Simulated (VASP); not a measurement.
# TiP (P6_3/mmc) in VASP: notebook

TiP is run at these levels: LDA; tasks: single point.

Program: VASP 6.6.1. These are calculated values, not measurements. Logs are shortened: lines on timing, memory, paths and dates and some standing lists are left out, and cuts for length are marked.

## 1. The cell of the first run

The structure is hexagonal, space group P6_3/mmc (No. 194). The conventional cell has a = 3.499 Å, b = 3.499 Å, c = 11.682 Å, α = 90.00°, β = 90.00°, γ = 120.00°. Ti (site symmetry 3m) has 6 P at 2.44 to 2.55 Å and 1 Ti at 3.12 Å within 3.2 Å. P (site symmetry -6m2) has 6 Ti at 2.55 Å and 12 P at 3.50 to 3.55 Å within 3.6 Å. Within 3.2 Å of P (site symmetry -3m) lie 6 Ti at 2.44 Å.

## 2. Single point, LDA

The input, INCAR:

```
SYSTEM = TiP
ALGO     = Normal         ! electronic algorithm
EDIFF    = 1E-6           ! SCF threshold, eV
ENCUT    = 500            ! plane-wave cutoff, eV
GGA_COMPAT= .False.      
ISIF     = 2              ! what is computed and relaxed
ISMEAR   = 0              ! smearing method
LASPH    = .True.         ! aspherical terms in the spheres
LCHARG   = .False.        ! write CHGCAR
LREAL    = .False.        ! projectors in reciprocal space
LWAVE    = .False.        ! write WAVECAR
NBANDS   = 44             ! bands
NELM     = 120            ! most SCF steps
PREC     = Accurate       ! precision mode
SIGMA    = 0.1            ! smearing width, eV
```

The input, KPOINTS:

```
k-points
0
Gamma
  6 6 2
  0 0 0
```

The input, POSCAR:

```
TiP
1.0
    3.4991435400      0.0000000000      0.0000000000
   -1.7495717700      3.0303471900      0.0000000000
    0.0000000000      0.0000000000     11.6818402400
Ti P
4 4
Direct
    0.3333333300      0.6666666700      0.3834848200
    0.6666666700      0.3333333300      0.8834848200
    0.6666666700      0.3333333300      0.6165151800
    0.3333333300      0.6666666700      0.1165151800
    0.6666666700      0.3333333300      0.2500000000
    0.3333333300      0.6666666700      0.7500000000
    0.0000000000      0.0000000000      0.5000000000
    0.0000000000      0.0000000000      0.0000000000
```

Potentials or basis: VASP PAW LDA potentials, release 64 (Ti_sv, P).

On the command line:

```sh
> cat potpaw_LDA.64/Ti_sv/POTCAR potpaw_LDA.64/P/POTCAR > POTCAR
> mpirun -np 1 vasp_std > vasp.out
```

OUTCAR:

```text
SYSTEM = TiP
   EDIFF = 1E-6
   ENCUT = 500
   ISIF = 2
   ISMEAR = 0
   LASPH = .True.
   LREAL = .False.
   NELM = 120
   PREC = Accurate

 ion  position               nearest neighbor table
   1  0.333  0.667  0.383-   7 2.44   7 2.44   7 2.44   5 2.55   5 2.55   5 2.55
   2  0.667  0.333  0.883-   8 2.44   8 2.44   8 2.44   6 2.55   6 2.55   6 2.55
   3  0.667  0.333  0.617-   7 2.44   7 2.44   7 2.44   6 2.55   6 2.55   6 2.55
   4  0.333  0.667  0.117-   8 2.44   8 2.44   8 2.44   5 2.55   5 2.55   5 2.55
   5  0.667  0.333  0.250-   1 2.55   4 2.55   1 2.55   4 2.55   1 2.55   4 2.55
   6  0.333  0.667  0.750-   2 2.55   3 2.55   2 2.55   3 2.55   2 2.55   3 2.55
   7  0.000  0.000  0.500-   1 2.44   3 2.44   1 2.44   3 2.44   3 2.44   1 2.44
   8  0.000  0.000  0.000-   2 2.44   4 2.44   4 2.44   2 2.44   2 2.44   4 2.44

  LATTYP: Found a hexagonal cell.
 ALAT       =     3.4991435400
 C/A-ratio  =     3.3384855770

  Lattice vectors:

 A1 = (   3.4991435400,   0.0000000000,   0.0000000000)
 A2 = (  -1.7495717700,   3.0303471900,   0.0000000000)
 A3 = (   0.0000000000,   0.0000000000,  11.6818402400)

Analysis of symmetry for initial positions (statically):
=====================================================================
 Subroutine PRICEL returns:
 Original cell was already a primitive cell.

 Routine SETGRP: Setting up the symmetry group for a
 hexagonal supercell.

 Subroutine GETGRP returns: Found 24 space group operations
 (whereof 12 operations were pure point group operations)
 out of a pool of 24 trial point group operations.

The static configuration has the point symmetry D_3d.
 The point group associated with its full space group is D_6h.

Analysis of symmetry for dynamics (positions and initial velocities):
=====================================================================
 Subroutine PRICEL returns:
 Original cell was already a primitive cell.

 Routine SETGRP: Setting up the symmetry group for a
 hexagonal supercell.

 Subroutine GETGRP returns: Found 24 space group operations
 (whereof 12 operations were pure point group operations)
 out of a pool of 24 trial point group operations.

The dynamic configuration has the point symmetry D_3d.
 The point group associated with its full space group is D_6h.

 Subroutine INISYM returns: Found 24 space group operations
 (whereof 12 operations are pure point group operations),
 and found     1 'primitive' translations

----------------------------------------------------------------------------------------

                                     Primitive cell

  volume of cell :     123.8698

  direct lattice vectors                    reciprocal lattice vectors
     3.499143540  0.000000000  0.000000000     0.285784218  0.164997596  0.000000000
    -1.749571770  3.030347190  0.000000000     0.000000000  0.329995191  0.000000000
     0.000000000  0.000000000 11.681840240     0.000000000  0.000000000  0.085602951

  length of vectors
     3.499143540  3.499143534 11.681840240     0.329995190  0.329995191  0.085602951

  position of ions in fractional coordinates (direct lattice)
     0.333333330  0.666666670  0.383484820
     0.666666670  0.333333330  0.883484820
     0.666666670  0.333333330  0.616515180
     0.333333330  0.666666670  0.116515180
     0.666666670  0.333333330  0.250000000
     0.333333330  0.666666670  0.750000000
     0.000000000  0.000000000  0.500000000
     0.000000000  0.000000000  0.000000000

  ion indices of the primitive-cell ions
   primitive index   ion index
                 1           1
                 2           2
                 3           3
                 4           4
                 5           5
                 6           6
                 7           7
                 8           8

----------------------------------------------------------------------------------------

 KPOINTS: k-points

Automatic generation of k-mesh.
 Grid dimensions read from file:
 generate k-points for:    6    6    2

 Generating k-lattice:

  Cartesian coordinates                     Fractional coordinates (reciprocal lattice)
     0.047630703  0.027499599  0.000000000     0.166666667 -0.000000000  0.000000000
     0.000000000  0.054999199  0.000000000     0.000000000  0.166666667  0.000000000
     0.000000000  0.000000000  0.042801476     0.000000000  0.000000000  0.500000000

  Length of vectors
     0.054999198  0.054999199  0.042801476

  Shift w.r.t. Gamma in fractional coordinates (k-lattice)
     0.000000000  0.000000000  0.000000000

 Subroutine IBZKPT returns following result:
 ===========================================

 Found     14 irreducible k-points:

 Following reciprocal coordinates:
            Coordinates               Weight
  0.000000  0.000000  0.000000      1.000000
  0.166667  0.000000  0.000000      6.000000
  0.333333  0.000000  0.000000      6.000000
  0.500000  0.000000  0.000000      3.000000
  0.166667  0.166667  0.000000      6.000000
  0.333333  0.166667  0.000000     12.000000
  0.333333  0.333333  0.000000      2.000000
  0.000000  0.000000  0.500000      1.000000
  0.166667  0.000000  0.500000      6.000000
  0.333333  0.000000  0.500000      6.000000
  0.500000  0.000000  0.500000      3.000000
  0.166667  0.166667  0.500000      6.000000
  0.333333  0.166667  0.500000     12.000000
  0.333333  0.333333  0.500000      2.000000
   k-points           NKPTS =     14   k-points in BZ     NKDIM =     14   number of bands    NBANDS=     44
   number of dos      NEDOS =    301   number of ions     NIONS =      8
   total plane-waves  NPLWV =  70560
   dimension x,y,z NGX =    28 NGY =   28 NGZ =   90
   dimension x,y,z NGXF=    56 NGYF=   56 NGZF=  180
   ions per type =               4   4
   NGX,Y,Z   is equivalent  to a cutoff of  13.30, 13.30, 12.81 a.u.
   NGXF,Y,Z  is equivalent  to a cutoff of  26.61, 26.61, 25.62 a.u.
 SYSTEM =  TiP
   PREC   = accura    normal or accurate (medium, high low for compatibility)
   ISTART =      0    job   : 0-new  1-cont  2-samecut
   ICHARG =      2    charge: 1-file 2-atom 10-const
   ISPIN  =      1    spin polarized calculation?
   LNONCOLLINEAR =      F non collinear calculations
   LSORBIT =      F    spin-orbit coupling
   LASPH  =      T    aspherical Exc in radial PAW
   ENCUT  =  500.0 eV  36.75 Ry    6.06 a.u.   6.38  6.38 21.30*2*pi/ulx,y,z
   NELM   =    120;   NELMIN=  2; NELMDL= -5     # of ELM steps
   EDIFF  = 0.1E-05   stopping-criterion for ELM
   LREAL  =      F    real-space projection
   EDIFFG = 0.1E-04   stopping-criterion for IOM
   NSW    =      0    number of steps for IOM
   IBRION =     -1    ionic relax: 0-MD 1-quasi-New 2-CG
   NFREE  =      0    steps in history (QN), initial steepest desc. (CG)
   ISIF   =      2    stress and relaxation
   ISYM   =      2    0-nonsym 1-usesym 2-fastsym
   POTIM  = 0.5000    time-step for ionic-motion
   TEBEG  =    0.0;   TEEND  =   0.0 temperature during run
   PSTRESS=    0.0 pullay stress
   NELECT =      68.0000    total number of electrons
   NUPDOWN=      -1.0000    fix difference up-down
   EMIN   =  10.00;   EMAX   =-10.00  energy-range for DOS
   EFERMI =   0.00;   METHOD = LEGACY
   ISMEAR =     0;   SIGMA  =   0.10  broadening in eV -4-tet -1-fermi 0-gaus
   EFERMI_NEDOS =   21; number of points for ismear=-14 and -15
   IALGO  =     38    algorithm
   IMIX   =      4    mixing-type and parameters
     AMIX     =   0.40;   BMIX     =  1.00
     AMIX_MAG =   1.60;   BMIX_MAG =  1.00
  volume/ion in A,a.u.               =      15.48       104.49
  Fermi-wavevector in a.u.,A,eV,Ry     =   1.340467  2.533115 24.447638  1.796851
  Thomas-Fermi vector in A             =   2.468777
   LORBIT       =      0    0 simple, 1 ext, 2 COOP (PROOUT), +10 PAW based schemes
   GGA     = CA    functional components
   LHFCALC =     F    Hartree Fock is set to
   AEXX    =    0.0000 exact exchange contribution
   IVDW    =     0    specifies the selected vdW correction
   LEPSILON=     F    determine dielectric tensor
   LRPA    =     F    only Hartree local field effects (RPA)
 non-spin polarized calculation
 Gauss-broadening in eV      SIGMA  =   0.10
  energy-cutoff  :      500.00
  volume of cell :      123.87
 maximum number of plane-waves:      3170
 NGX is ok and might be reduce to    28

 number of electron      67.9999999 magnetization

 Free energy of the ion-electron system (eV)
  ---------------------------------------------------
  ext. energy  EPLUGINS =         0.00000000
  ---------------------------------------------------
  free energy    TOTEN  =       -68.62547992 eV

  energy without entropy =      -68.60997690  energy(sigma->0) =      -68.61772841

 E-fermi :   8.8958     XC(G=0): -11.6937

 val. band max:        8.8739327235   @ k =   0.3333   0.3333   0.0000
 cond. band min:       8.9118750714   @ k =   0.1667   0.1667   0.0000
 fundamental gap:      0.0379423479
 Fermi energy:         8.8958338799

 k-point     1 :       0.0000    0.0000    0.0000
  band No.  band energies     occupation
      1     -47.5393      2.00000
      2     -47.5295      2.00000
      3     -47.5280      2.00000
      4     -47.5181      2.00000
      5     -24.2721      2.00000
      6     -24.1900      2.00000
[... 36 lines left out ...]
     43      10.2223      0.00000
     44      10.3795      0.00000

 k-point     2 :       0.1667    0.0000    0.0000
  band No.  band energies     occupation
      1     -47.5362      2.00000
      2     -47.5264      2.00000
      3     -47.5263      2.00000
      4     -47.5165      2.00000
      5     -24.2640      2.00000
      6     -24.2217      2.00000
[... 36 lines left out ...]
     43      10.8025      0.00000
     44      10.9636      0.00000

 k-point     3 :       0.3333    0.0000    0.0000
  band No.  band energies     occupation
      1     -47.5296      2.00000
      2     -47.5233      2.00000
      3     -47.5200      2.00000
      4     -47.5136      2.00000
      5     -24.2836      2.00000
      6     -24.2679      2.00000
[... 506 lines left out ...]
     43      10.8945      0.00000
     44      10.8969      0.00000

 k-point    14 :       0.3333    0.3333    0.5000
  band No.  band energies     occupation
      1     -47.5228      2.00000
      2     -47.5228      2.00000
      3     -47.5133      2.00000
      4     -47.5133      2.00000
      5     -24.2746      2.00000
      6     -24.2746      2.00000
[... 36 lines left out ...]
     43      10.9733      0.00000
     44      10.9733      0.00000

------------------------ aborting loop because EDIFF is reached ----------------------------------------

  FORCE on cell =-STRESS in cart. coord.  units (eV):
  Direction    XX          YY          ZZ          XY          YZ          ZX
  --------------------------------------------------------------------------------------
  -------------------------------------------------------------------------------------
  Total       -5.9799551     -5.9799551     -5.8917971      0.0000000     -0.0000000      0.0000000
  in kB      -77.3469329    -77.3469325    -76.2066654      0.0000000     -0.0000000      0.0000000
  external PRESSURE =     -76.9668436 kB  Pullay stress =       0.0000000 kB

 VOLUME and BASIS-vectors are now :
 -----------------------------------------------------------------------------
  energy-cutoff  :      500.00
  volume of cell :      123.87
      direct lattice vectors                 reciprocal lattice vectors
     3.499143540  0.000000000  0.000000000     0.285784218  0.164997596  0.000000000
    -1.749571770  3.030347190  0.000000000     0.000000000  0.329995191  0.000000000
     0.000000000  0.000000000 11.681840240     0.000000000  0.000000000  0.085602951

 POSITION                                       TOTAL-FORCE (eV/Angst)
 -----------------------------------------------------------------------------------
     -0.00000      2.02023      4.47981         0.000000     -0.000000      0.091851
      1.74957      1.01012     10.32073        -0.000000      0.000000      0.091851
      1.74957      1.01012      7.20203        -0.000000      0.000000     -0.091851
     -0.00000      2.02023      1.36111         0.000000     -0.000000     -0.091851
      1.74957      1.01012      2.92046        -0.000000      0.000000     -0.000000
     -0.00000      2.02023      8.76138        -0.000000     -0.000000     -0.000000
      0.00000      0.00000      5.84092        -0.000000      0.000000     -0.000000
      0.00000      0.00000      0.00000        -0.000000      0.000000     -0.000000
 -----------------------------------------------------------------------------------
    total drift:                                0.000012     -0.000007      0.000018

  FREE ENERGIE OF THE ION-ELECTRON SYSTEM (eV)
  ---------------------------------------------------
  free  energy   TOTEN  =       -68.6254799183 eV

  energy  without entropy=      -68.6099768968  energy(sigma->0) =      -68.61772841
```

Wall time 97 s (1 thread of Intel Xeon 8481C, shared host); peak memory 0.23 GiB.

What came out:

```
Free energy            : -68.6255 eV
Pressure               : -7.7 GPa
Largest force          : 0.092 eV/Å
Band gap on the k mesh : zero (bands 34 and 35 overlap by 0.83 eV)
```

Forces on the atoms (eV/Å):
```
Ti   0.000  0.000  0.092
Ti   0.000  0.000  0.092
Ti   0.000  0.000 -0.092
Ti   0.000  0.000 -0.092
P    0.000  0.000  0.000
P    0.000  0.000  0.000
P    0.000  0.000  0.000
P    0.000  0.000  0.000
```

Stress tensor (GPa, compression positive):
```
-7.73  0.00  0.00
 0.00 -7.73  0.00
 0.00  0.00 -7.62
```

Levels at points of the mesh, in eV from the Fermi level:
```tsv
k point	band 30	band 31	band 32	band 33	band 34	band 35	band 36	band 37	band 38	band 39
(0.00, 0.00, 0.00)	-0.84	-0.30	-0.30	-0.21	-0.21	0.41	0.41	0.48	0.61	0.61
(0.50, 0.00, 0.00)	-2.47	-2.06	-1.90	-1.23	-0.87	0.51	0.90	1.46	1.56	1.57
(0.00, 0.00, 0.50)	-1.02	-1.02	-1.02	-0.13	-0.13	-0.13	-0.13	0.75	0.75	1.19
(0.50, 0.00, 0.50)	-2.74	-1.64	-1.64	-1.40	-1.40	1.07	1.07	1.38	1.38	1.52
```

Caveat: the cell stands under tension.

## 3. Single point, LDA

This run uses another cell than the first one, of 14.64 Å³/atom.

The input, INCAR:

```
SYSTEM = TiP
ALGO = Normal ; EDIFF = 1E-6
ENCUT = 500 ; GGA_COMPAT = .FALSE.
ISIF = 2 ; ISMEAR = 0
LASPH = .TRUE. ; LCHARG = .TRUE.
LELF = .TRUE. ; LREAL = .FALSE.
LVHAR = .TRUE. ; LWAVE = .FALSE.
NBANDS = 44 ; NELM = 120
PREC = Accurate ; SIGMA = 0.1
```

The input, KPOINTS:

```
k-points
0
G
  12 12 4
  0 0 0
```

The input, POSCAR:

```
TiP
1.0
    3.4266125444      0.0000000000      0.0000000000
   -1.7133062722      2.9675335124      0.0000000000
    0.0000000000      0.0000000000     11.5177139320
Ti P
4 4
Direct
    0.3333333333      0.6666666667      0.3838248105
    0.6666666667      0.3333333333      0.8838248105
    0.6666666667      0.3333333333      0.6161751895
    0.3333333333      0.6666666667      0.1161751895
    0.6666666667      0.3333333333      0.2500000000
    0.3333333333      0.6666666667      0.7500000000
    0.0000000000      0.0000000000      0.5000000000
    0.0000000000      0.0000000000      0.0000000000
```

Potentials or basis: VASP PAW LDA potentials, release 64 (Ti_sv, P).

On the command line:

```sh
> cat potpaw_LDA.64/Ti_sv/POTCAR potpaw_LDA.64/P/POTCAR > POTCAR
> mpirun -np 1 vasp_std > vasp.out
```

Wall time 4.8 min (1 thread of Intel Xeon 8481C, shared host); peak memory 0.34 GiB.

Results (log left out):

```
Free energy            : -68.7984 eV
Pressure               : 0.2 GPa
Largest force          : 0.006 eV/Å
Band gap on the k mesh : zero (bands 34 and 35 overlap by 0.93 eV)
```

Forces in eV/Å, atoms in the order of the input:
```
Ti   0.000  0.000 -0.006
Ti   0.000  0.000 -0.006
Ti   0.000  0.000  0.006
Ti   0.000  0.000  0.006
P    0.000  0.000  0.000
P    0.000  0.000  0.000
P    0.000  0.000  0.000
P    0.000  0.000  0.000
```

Levels at points of the mesh, in eV from the Fermi level:
```csv
k point,band 31,band 32,band 33,band 34,band 35,band 36,band 37,band 38
"(0.00, 0.00, 0.00)",-0.38,-0.38,-0.28,-0.28,0.38,0.38,0.50,0.65
"(0.50, 0.00, 0.00)",-2.14,-2.12,-1.20,-1.04,0.51,0.93,1.58,1.67
"(0.00, 0.00, 0.50)",-1.07,-1.07,-0.19,-0.19,-0.19,-0.19,0.79,0.79
"(0.50, 0.00, 0.50)",-1.66,-1.66,-1.58,-1.58,1.10,1.10,1.47,1.47
```

The gap in the log of VASP goes by the Fermi energy; the results here count the filled bands.